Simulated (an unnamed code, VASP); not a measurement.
One calculation of Au, two programs

INCAR

```
SYSTEM = Au
  PREC = Accurate
  ENCUT = 520
  EDIFF = 1E-7
  ISMEAR = 0
  SIGMA = 0.15
  LREAL = .False.
  LASPH = .True.
  NELM = 80
  ALGO = Fast
  ISIF = 2
  LWAVE = .False.
  LCHARG = .True.
  GGA = PS
  LELF = .True.
  LVHAR = .True.
  NBANDS = 18
```

KPOINTS

```
regular mesh
0
Gamma
  22 22 12
  0 0 0
```

File POSCAR:

```
Au
1.0
    1.2931273301     -2.3419000295      0.0000000000
    1.2931273301      2.3419000295      0.0000000000
    0.0000000000      0.0000000000      5.8284423435
Au
2
Direct
    0.6653279700      0.3346720300      0.2500000000
    0.3346720300      0.6653279700      0.7500000000
```

Input for the unnamed code:

```yaml
crystal:
  lattice:
    - [1.2931273301, -2.3419000295, 0.0]
    - [1.2931273301, 2.3419000295, 0.0]
    - [0.0, 0.0, 5.8284423435]
  atoms:
    - { symbol: Au, position: [0.66532797, 0.33467203, 0.25] }
    - { symbol: Au, position: [0.33467203, 0.66532797, 0.75] }
basis:
  ecutwfc: 420
kpoints:
  mp_grid: { grid: [22, 22, 12] }
hamiltonian:
  xc: pbesol
scf:
  occupations: { method: gaussian, width: 0.15 }
output:
  forces: true
  stress: true
  eigenvalues: true
```

Alike in both runs: task single point; functional PBEsol; k mesh 22 × 22 × 12; occupations gaussian, width 0.15 eV; no spin polarisation.

```csv
,VASP,unnamed code
version,VASP 6.6.1,unnamed code
potentials or method,"VASP PAW PBE potentials, release 64 (Au)","scalar-relativistic, plane waves, PAW"
plane-wave cutoff (eV),520,420
valence electrons in the cell,22,38
```

```tsv
	VASP	unnamed code	unnamed code less VASP
gap on the k mesh at the Fermi level (eV)	none	none	-
pressure (GPa)	13.4	13.7	+0.28
traceless stress, the component that is largest in VASP (GPa)	-17.55	-17.66	-0.109
rms of the force components (eV/Å)	0.007	0.007	0.0000
```

VASP's potentials were made for PBE, not for PBEsol. Atom by atom the forces differ by 0.000 eV/Å (rms over components). A gap of «none» marks a metal or a gap that the smearing closes. The functional is the same, so the differences come from potentials, cutoffs and numerics. VASP's potentials hold 22 valence electrons a cell and the unnamed code's 38, so a difference there can come from the potentials and not from the codes.

Neither program's run includes spin-orbit coupling.

How long it took:

|  | unnamed code | VASP |
| --- | --- | --- |
| wall time | 14 s | not given |
| run on | 1 thread | 1 core |
| processor | Intel Xeon 6975P-C (Granite Rapids) | AMD EPYC 9R14 (Zen 4) |
| launch command | `dft run input.yaml --threads 1 --pin off --max-ram 2560MiB --backend cpu --events-out ev --progress --plain --runs-dir out` | `mpirun -np 1 vasp_std > vasp.out` |

Each run was timed once on a host shared with other jobs, which can slow it. A time includes anything else that the run computed. The unnamed code was a development build.
